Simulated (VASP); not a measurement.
Write the native input for VASP 6.6.1 that does the following.

- Task: single point
- Functional: PBE
- Potentials or basis: VASP PAW PBE potentials, release 64 (Cs_sv, I)
- Cutoff: 400 eV
- k mesh: 1 × 1 × 1
- Occupations: fermi-dirac, width 0.0388 eV
- Spin: no spin polarisation
- Dipole correction: no
- Further INCAR settings: ALGO = Normal; EDIFF = 1e-06; NBANDS = 78

The structure of CsI lies in POSCAR:

```
CsI
1.0
    0.0000000000      0.0000000000      9.1637437445
    9.1637437445      0.0000000000      0.0000000000
    0.0000000000      9.1637437445      0.0000000000
Cs I
8 8
Direct
   -0.0017541957      0.0233589029     -0.0196663072
    0.4943714192      0.0191381388      0.0170113880
    0.0042113792      0.0204920615      0.4884219949
    0.5145832458      0.0183582174      0.5168987842
    0.0233214727      0.4944552277     -0.0272529445
    0.5098343134      0.5063402174     -0.0122085474
   -0.0063087753      0.4819241047      0.5173504555
    0.5104159534      0.4832311033      0.4894316259
    0.2530314099      0.2357365134      0.2815332982
    0.7494560293      0.2300389512      0.2663496567
    0.2442060868      0.2682894752      0.7710512425
    0.7317231021      0.2391318506      0.7336792895
    0.2421609619      0.7279473527      0.2339500165
    0.7465786027      0.7585741367      0.2488932541
    0.2559434294      0.7499107561      0.7519261987
    0.7259237257      0.7408364081      0.7440497236
```

This cell differs from its parent crystal: dynamics (nvt nose hoover) at 450 K, volume x 1.01, from the last frame before.

These files were run (other wordings do the same):

INCAR

```
SYSTEM = CsI
PREC = Accurate
ENCUT = 400
EDIFF = 1E-6
ISMEAR = -1
SIGMA = 0.0388
LREAL = .FALSE.
LASPH = .TRUE.
NELM = 120
ALGO = Normal
ISIF = 2
LWAVE = .FALSE.
LCHARG = .TRUE.
GGA = PE
LELF = .TRUE.
LVHAR = .TRUE.
NBANDS = 78
GGA_COMPAT = .FALSE.
```

KPOINTS

```
regular mesh
0
G
  1 1 1
  0 0 0
```

Potentials or basis: VASP PAW PBE potentials, release 64 (Cs_sv, I).

The run is started by

```console
$ cat potpaw_PBE.64/Cs_sv/POTCAR potpaw_PBE.64/I/POTCAR > POTCAR
$ mpirun -np 1 vasp_gam > vasp.out
```

Results of the run:

| Item | Value |
| --- | --- |
| Pressure | 1.9 GPa |
| Largest force | 0.759 eV/Å |

Caveat: the k points lie up to 0.69 Å⁻¹ apart; the atoms stand as in a frame of molecular dynamics.

Wall time 110 s on 1 thread of Intel Xeon 8259CL, on a shared host, peak memory 0.46 GiB.
